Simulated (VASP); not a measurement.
# Zn2HgI4 (P-42m) in VASP: single point with PBE

Aim: the single point of Zn2HgI4 with PBE.

Everything below comes from runs of VASP 6.6.1. Logs are shortened: lines on timing, memory, paths and dates and some standing lists are left out, and cuts for length are marked.

**1. The cell of the first run**

The structure is tetragonal, space group P-42m (No. 111). The conventional cell has a = 6.257 Å, b = 6.257 Å, c = 6.257 Å, α = 90.00°, β = 90.00°, γ = 90.00°. Within 3.7 Å of Hg (site symmetry -42m) lie 4 I at 2.77 Å. Zn (site symmetry 222) has 4 I at 2.81 Å within 3.7 Å. I (site symmetry m) has 1 Hg at 2.77 Å and 2 Zn at 2.81 Å within 3.7 Å.

**2. Single point, PBE**

File INCAR:

```
SYSTEM = Zn2HgI4
PREC = Accurate
ENCUT = 500
EDIFF = 1E-6
ISMEAR = -1
SIGMA = 0.1
LREAL = .FALSE.
LASPH = .TRUE.
NELM = 120
ALGO = Normal
ISIF = 2
LWAVE = .FALSE.
LCHARG = .TRUE.
GGA = PE
LELF = .TRUE.
LVHAR = .TRUE.
NBANDS = 41
GGA_COMPAT = .FALSE.
```

File KPOINTS:

```
Automatic mesh
0
G
  6 6 6
  0 0 0
```

File POSCAR:

```
Zn2HgI4
1.0
    6.2568990000      0.0000000000      0.0000000000
    0.0000000000      6.2568990000      0.0000000000
    0.0000000000      0.0000000000      6.2568990000
Hg Zn I
1 2 4
Direct
    0.0000000000      0.0000000000      0.0000000000
    0.0000000000      0.5000000000      0.5000000000
    0.5000000000      0.0000000000      0.5000000000
    0.2700000000      0.2700000000      0.2250000000
    0.2700000000      0.7300000000      0.7750000000
    0.7300000000      0.7300000000      0.2250000000
    0.7300000000      0.2700000000      0.7750000000
```

Potentials or basis: VASP PAW PBE potentials, release 64 (Hg, Zn, I).

The run is started by

```console
$ cat potpaw_PBE.64/Hg/POTCAR potpaw_PBE.64/Zn/POTCAR potpaw_PBE.64/I/POTCAR > POTCAR
$ mpirun -np 1 vasp_std > vasp.out
```

OUTCAR:

```text
SYSTEM = Zn2HgI4
   PREC = Accurate
   ENCUT = 500
   EDIFF = 1E-6
   ISMEAR = -1
   LREAL = .FALSE.
   LASPH = .TRUE.
   NELM = 120
   ISIF = 2
   GGA = PE

 ion  position               nearest neighbor table
   1  0.000  0.000  0.000-   4 2.77   5 2.77   6 2.77   7 2.77
   2  0.000  0.500  0.500-   4 2.81   5 2.81   6 2.81   7 2.81
   3  0.500  0.000  0.500-   4 2.81   5 2.81   6 2.81   7 2.81
   4  0.270  0.270  0.225-   1 2.77   2 2.81   3 2.81
   5  0.270  0.730  0.775-   1 2.77   2 2.81   3 2.81
   6  0.730  0.730  0.225-   1 2.77   2 2.81   3 2.81
   7  0.730  0.270  0.775-   1 2.77   2 2.81   3 2.81

  LATTYP: Found a simple cubic cell.
 ALAT       =     6.2568990000

  Lattice vectors:

 A1 = (   6.2568990000,   0.0000000000,   0.0000000000)
 A2 = (   0.0000000000,   6.2568990000,   0.0000000000)
 A3 = (   0.0000000000,   0.0000000000,   6.2568990000)

Analysis of symmetry for initial positions (statically):
=====================================================================
 Subroutine PRICEL returns:
 Original cell was already a primitive cell.

 Routine SETGRP: Setting up the symmetry group for a
 simple cubic supercell.

 Subroutine GETGRP returns: Found  8 space group operations
 (whereof  8 operations were pure point group operations)
 out of a pool of 48 trial point group operations.

The static configuration has the point symmetry D_2d.

Analysis of symmetry for dynamics (positions and initial velocities):
=====================================================================
 Subroutine PRICEL returns:
 Original cell was already a primitive cell.

 Routine SETGRP: Setting up the symmetry group for a
 simple cubic supercell.

 Subroutine GETGRP returns: Found  8 space group operations
 (whereof  8 operations were pure point group operations)
 out of a pool of 48 trial point group operations.

The dynamic configuration has the point symmetry D_2d.

 Subroutine INISYM returns: Found  8 space group operations
 (whereof  8 operations are pure point group operations),
 and found     1 'primitive' translations

----------------------------------------------------------------------------------------

                                     Primitive cell

  volume of cell :     244.9500

  direct lattice vectors                    reciprocal lattice vectors
     6.256899000  0.000000000  0.000000000     0.159823580  0.000000000  0.000000000
     0.000000000  6.256899000  0.000000000     0.000000000  0.159823580  0.000000000
     0.000000000  0.000000000  6.256899000     0.000000000  0.000000000  0.159823580

  length of vectors
     6.256899000  6.256899000  6.256899000     0.159823580  0.159823580  0.159823580

  position of ions in fractional coordinates (direct lattice)
     0.000000000  0.000000000  0.000000000
     0.000000000  0.500000000  0.500000000
     0.500000000  0.000000000  0.500000000
     0.270000000  0.270000000  0.225000000
     0.270000000  0.730000000  0.775000000
     0.730000000  0.730000000  0.225000000
     0.730000000  0.270000000  0.775000000

  ion indices of the primitive-cell ions
   primitive index   ion index
                 1           1
                 2           2
                 3           3
                 4           4
                 5           5
                 6           6
                 7           7

----------------------------------------------------------------------------------------

 KPOINTS: Automatic mesh

Automatic generation of k-mesh.
 Grid dimensions read from file:
 generate k-points for:    6    6    6

 Generating k-lattice:

  Cartesian coordinates                     Fractional coordinates (reciprocal lattice)
     0.026637263  0.000000000  0.000000000     0.166666667  0.000000000  0.000000000
     0.000000000  0.026637263  0.000000000     0.000000000  0.166666667  0.000000000
     0.000000000  0.000000000  0.026637263     0.000000000  0.000000000  0.166666667

  Length of vectors
     0.026637263  0.026637263  0.026637263

  Shift w.r.t. Gamma in fractional coordinates (k-lattice)
     0.000000000  0.000000000  0.000000000

 Subroutine IBZKPT returns following result:
 ===========================================

 Found     40 irreducible k-points:

 Following reciprocal coordinates:
            Coordinates               Weight
  0.000000  0.000000  0.000000      1.000000
  0.166667  0.000000  0.000000      4.000000
  0.000000  0.000000  0.166667      2.000000
  0.333333  0.000000  0.000000      4.000000
  0.000000  0.000000  0.333333      2.000000
  0.500000  0.000000  0.000000      2.000000
[... 16 lines left out ...]
  0.166667  0.166667  0.166667      8.000000
  0.333333  0.166667  0.166667     16.000000
 [... further k-points ...]
   k-points           NKPTS =     40   k-points in BZ     NKDIM =     40   number of bands    NBANDS=     41
   number of dos      NEDOS =    301   number of ions     NIONS =      7
   total plane-waves  NPLWV = 110592
   dimension x,y,z NGX =    48 NGY =   48 NGZ =   48
   dimension x,y,z NGXF=    96 NGYF=   96 NGZF=   96
   ions per type =               1   2   4
   NGX,Y,Z   is equivalent  to a cutoff of  12.75, 12.75, 12.75 a.u.
   NGXF,Y,Z  is equivalent  to a cutoff of  25.51, 25.51, 25.51 a.u.
 SYSTEM =  Zn2HgI4
   PREC   = accura    normal or accurate (medium, high low for compatibility)
   ISTART =      0    job   : 0-new  1-cont  2-samecut
   ICHARG =      2    charge: 1-file 2-atom 10-const
   ISPIN  =      1    spin polarized calculation?
   LNONCOLLINEAR =      F non collinear calculations
   LSORBIT =      F    spin-orbit coupling
   LASPH  =      T    aspherical Exc in radial PAW
   ENCUT  =  500.0 eV  36.75 Ry    6.06 a.u.  11.41 11.41 11.41*2*pi/ulx,y,z
   NELM   =    120;   NELMIN=  2; NELMDL= -5     # of ELM steps
   EDIFF  = 0.1E-05   stopping-criterion for ELM
   LREAL  =      F    real-space projection
   EDIFFG = 0.1E-04   stopping-criterion for IOM
   NSW    =      0    number of steps for IOM
   IBRION =     -1    ionic relax: 0-MD 1-quasi-New 2-CG
   NFREE  =      0    steps in history (QN), initial steepest desc. (CG)
   ISIF   =      2    stress and relaxation
   ISYM   =      2    0-nonsym 1-usesym 2-fastsym
   POTIM  = 0.5000    time-step for ionic-motion
   TEBEG  =    0.0;   TEEND  =   0.0 temperature during run
   PSTRESS=    0.0 pullay stress
   NELECT =      64.0000    total number of electrons
   NUPDOWN=      -1.0000    fix difference up-down
   EMIN   =  10.00;   EMAX   =-10.00  energy-range for DOS
   EFERMI =   0.00;   METHOD = LEGACY
   ISMEAR =    -1;   SIGMA  =   0.10  broadening in eV -4-tet -1-fermi 0-gaus
   EFERMI_NEDOS =   21; number of points for ismear=-14 and -15
   IALGO  =     38    algorithm
   IMIX   =      4    mixing-type and parameters
     AMIX     =   0.40;   BMIX     =  1.00
     AMIX_MAG =   1.60;   BMIX_MAG =  1.00
  volume/ion in A,a.u.               =      34.99       236.14
  Fermi-wavevector in a.u.,A,eV,Ry     =   1.046588  1.977764 14.903088  1.095346
  Thomas-Fermi vector in A             =   2.181432
   LORBIT       =      0    0 simple, 1 ext, 2 COOP (PROOUT), +10 PAW based schemes
   GGA     = PE    functional components
   LHFCALC =     F    Hartree Fock is set to
   AEXX    =    0.0000 exact exchange contribution
   IVDW    =     0    specifies the selected vdW correction
   LEPSILON=     F    determine dielectric tensor
   LRPA    =     F    only Hartree local field effects (RPA)
 non-spin polarized calculation
  energy-cutoff  :      500.00
  volume of cell :      244.95
 maximum number of plane-waves:      6246
 NGX is ok and might be reduce to    48

 number of electron      63.9999941 magnetization

 Free energy of the ion-electron system (eV)
  ---------------------------------------------------
  ext. energy  EPLUGINS =         0.00000000
  ---------------------------------------------------
  free energy    TOTEN  =        -8.66871607 eV

  energy without entropy =       -8.49492981  energy(sigma->0) =       -8.58182294

 E-fermi :   4.0660     XC(G=0):  -8.3377

 val. band max:        4.0561973868   @ k =   0.1667   0.5000   0.3333
 cond. band min:       4.0719344101   @ k =   0.0000   0.0000   0.1667
 fundamental gap:      0.0157370234
 Fermi energy:         4.0659852027

 k-point     1 :       0.0000    0.0000    0.0000
  band No.  band energies     occupation
      1     -10.8154      2.00000
      2     -10.1986      2.00000
      3     -10.1907      2.00000
      4     -10.1907      2.00000
      5      -4.2964      2.00000
      6      -4.1615      2.00000
[... 33 lines left out ...]
     40       7.2945      0.00000
     41       7.4344      0.00000

 k-point     2 :       0.1667    0.0000    0.0000
  band No.  band energies     occupation
      1     -10.7778      2.00000
      2     -10.2369      2.00000
      3     -10.2002      2.00000
      4     -10.1885      2.00000
      5      -4.2903      2.00000
      6      -4.1735      2.00000
[... 33 lines left out ...]
     40       7.5438      0.00000
     41       7.6347      0.00000

 k-point     3 :       0.0000    0.0000    0.1667
  band No.  band energies     occupation
      1     -10.7808      2.00000
      2     -10.2411      2.00000
      3     -10.1902      2.00000
      4     -10.1902      2.00000
      5      -4.3236      2.00000
      6      -4.1551      2.00000
[... 33 lines left out ...]
     40       7.4777      0.00000
     41       7.5615      0.00000

 k-point     4 :       0.3333    0.0000    0.0000
  band No.  band energies     occupation
      1     -10.6728      2.00000
      2     -10.3588      2.00000
      3     -10.2022      2.00000
      4     -10.1852      2.00000
      5      -4.2758      2.00000
      6      -4.2021      2.00000
[... 825 lines left out ...]
     40       7.8532      0.00000
     41       7.9001      0.00000

 k-point    23 :       0.1667    0.1667    0.1667
  band No.  band energies     occupation
      1     -10.7110      2.00000
      2     -10.2420      2.00000
      3     -10.2312      2.00000
      4     -10.2291      2.00000
      5      -4.3059      2.00000
      6      -4.1772      2.00000
[... 33 lines left out ...]
     40       7.6513      0.00000
     41       8.0170      0.00000

 k-point    24 :       0.3333    0.1667    0.1667
  band No.  band energies     occupation
      1     -10.6168      2.00000
      2     -10.3394      2.00000
      3     -10.2397      2.00000
      4     -10.2262      2.00000
      5      -4.2891      2.00000
      6      -4.1895      2.00000
[... 33 lines left out ...]
     40       7.8473      0.00000
     41       8.2516      0.00000

 [... further k-points ...]

------------------------ aborting loop because EDIFF is reached ----------------------------------------

  FORCE on cell =-STRESS in cart. coord.  units (eV):
  Direction    XX          YY          ZZ          XY          YZ          ZX
  --------------------------------------------------------------------------------------
  -------------------------------------------------------------------------------------
  Total        7.2386872      7.2386872      5.9535397      0.0000000      0.0000000      0.0000000
  in kB       47.3470534     47.3470534     38.9411170      0.0000000      0.0000000      0.0000000
  external PRESSURE =      44.5450746 kB  Pullay stress =       0.0000000 kB

 VOLUME and BASIS-vectors are now :
 -----------------------------------------------------------------------------
  energy-cutoff  :      500.00
  volume of cell :      244.95
      direct lattice vectors                 reciprocal lattice vectors
     6.256899000  0.000000000  0.000000000     0.159823580  0.000000000  0.000000000
     0.000000000  6.256899000  0.000000000     0.000000000  0.159823580  0.000000000
     0.000000000  0.000000000  6.256899000     0.000000000  0.000000000  0.159823580

 POSITION                                       TOTAL-FORCE (eV/Angst)
 -----------------------------------------------------------------------------------
      0.00000      0.00000      0.00000        -0.000000     -0.000000      0.000000
      0.00000      3.12845      3.12845        -0.000000     -0.000000      0.000000
      3.12845      0.00000      3.12845         0.000000     -0.000000      0.000000
      1.68936      1.68936      1.40780         0.610209      0.610209      0.804662
      1.68936      4.56754      4.84910         0.610209     -0.610209     -0.804662
      4.56754      4.56754      1.40780        -0.610209     -0.610209      0.804662
      4.56754      1.68936      4.84910        -0.610209      0.610209     -0.804662
 -----------------------------------------------------------------------------------
    total drift:                               -0.000000     -0.000000     -0.000000

  FREE ENERGIE OF THE ION-ELECTRON SYSTEM (eV)
  ---------------------------------------------------
  free  energy   TOTEN  =        -8.6687160688 eV

  energy  without entropy=       -8.4949298080  energy(sigma->0) =       -8.58182294
```

Run time: 5.4 min. Hardware: 1 thread of Intel Xeon 8481C, shared host; peak memory 0.56 GiB.

What came out:

```yaml
Free_energy: -8.6687 eV
Pressure: 4.5 GPa
Largest_force: 1.180 eV/Å
Band_gap_on_the_k_mesh: zero (bands 32 and 33 overlap by 0.98 eV)
```

Forces on the atoms (eV/Å):
```
Hg   0.000  0.000  0.000
Zn   0.000  0.000  0.000
Zn   0.000  0.000  0.000
I    0.610  0.610  0.805
I    0.610 -0.610 -0.805
I   -0.610 -0.610  0.805
I   -0.610  0.610 -0.805
```

Levels at points of the mesh, in eV from the Fermi level:
```
           k point  band 28  band 29  band 30  band 31  band 32  band 33  band 34  band 35  band 36  band 37
(0.00, 0.00, 0.00)    -3.94    -2.86    -2.86    -2.84    -1.39    -0.30    -0.26     1.16     1.19     1.19
(0.50, 0.00, 0.00)    -3.67    -3.60    -3.49    -3.46     0.16     0.23     1.09     1.59     2.10     2.70
(0.00, 0.00, 0.50)    -3.88    -3.88    -3.31    -3.31     0.16     0.28     0.96     1.45     2.38     2.69
(0.50, 0.50, 0.00)    -3.88    -3.33    -3.19    -3.19     0.22     0.48     0.48     2.68     2.74     2.74
(0.00, 0.50, 0.50)    -3.72    -3.36    -3.32    -3.16     0.25     0.47     0.47     2.41     2.98     3.14
(0.50, 0.50, 0.50)    -3.26    -3.23    -3.23    -3.20    -0.81    -0.69    -0.69     2.06     3.10     3.38
```

Caveat: the cell stands under pressure; spin-orbit coupling is left out, which moves the levels of the heavy elements; forces of over 1 eV/Å act on the atoms, so gaps and moduli don't describe the material at rest.
